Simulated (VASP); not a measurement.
Set up this calculation in VASP 6.6.1, as the native input.

| Property | Result |
| --- | --- |
| Task | single point |
| Functional | PBE |
| Dispersion | D3(BJ) |
| Potentials or basis | VASP PAW PBE potentials, release 64 (O, H, Na_pv, Br) |
| Cutoff | 520 eV |
| k mesh | 1 × 1 × 1 |
| Occupations | fermi-dirac, width 0.05 eV |
| Spin | no spin polarisation |
| Dipole correction | no |
| Further INCAR settings | ALGO = Normal; EDIFF = 1e-06; NBANDS = 47 |

The structure of NaH12BrO6 lies in POSCAR:

```
NaH12BrO6
1.0
    6.6282230000      0.0000000000      0.0000000000
    0.0000000000      6.6282230000      0.0000000000
    0.0000000000      0.0000000000      6.6282230000
O H Na Br
6 12 1 1
Direct
    0.6074026176      0.3030073068     -0.0308680019
    0.1043266046      0.3288362507      0.8139587337
    0.7325040211      0.9058083894      0.6987393152
    0.2314949271      0.0410969878      0.4486572042
    0.9655076481      0.7376939490      0.2918881878
    0.1980772222      0.9518237392      1.0178444509
    0.6473379064      0.2136922671      0.0737452557
    0.4883661880      0.3649092675      0.0307171319
    0.0576323398      0.3416300266      0.9540867892
   -0.0225701519      0.3259395467      0.7391272140
    0.6992673602      0.7744157069      0.6355096985
    0.8260585077      0.9539359192      0.5864467746
    0.0708032907      0.0999966356      0.4502715132
    0.2141750511     -0.0559576828      0.3525077536
    0.8864065074      0.6143878985      0.2660743309
    0.8995321974      0.8180925717      0.1808780423
    0.0606346528      1.0083094670      1.0008866630
    0.1337613415      0.8339791827      1.0777700147
    0.4169292433      1.1347385264      0.6924329492
    0.8134759497      0.2600546180      0.3857293275
```

One way to write it, as run:

INCAR

```
PREC = Accurate
ENCUT = 520
EDIFF = 1E-6
ISMEAR = -1
SIGMA = 0.05
LREAL = F
LASPH = T
NELM = 120
ALGO = Normal
ISIF = 2
LWAVE = F
LCHARG = F
GGA = PE
IVDW = 12
NBANDS = 47
GGA_COMPAT = F
```

KPOINTS

```
regular mesh
0
Gamma
  1 1 1
```

Potentials or basis: VASP PAW PBE potentials, release 64 (O, H, Na_pv, Br).

Command:

```bash
$ cat potpaw_PBE.64/O/POTCAR potpaw_PBE.64/H/POTCAR potpaw_PBE.64/Na_pv/POTCAR potpaw_PBE.64/Br/POTCAR > POTCAR
$ mpirun -np 1 vasp_gam > vasp.out
```

It gave:

| Property | Result |
| --- | --- |
| Pressure | 0.2 GPa |
| Largest force | 5.141 eV/Å |
| Dispersion energy per atom | -0.040 eV |

Caveat: the k points lie up to 0.95 Å⁻¹ apart, too coarse for converged energies, forces and pressures.

Run time: 17 s on 1 thread of Intel Xeon 8481C, on a shared host, peak memory 0.35 GiB.
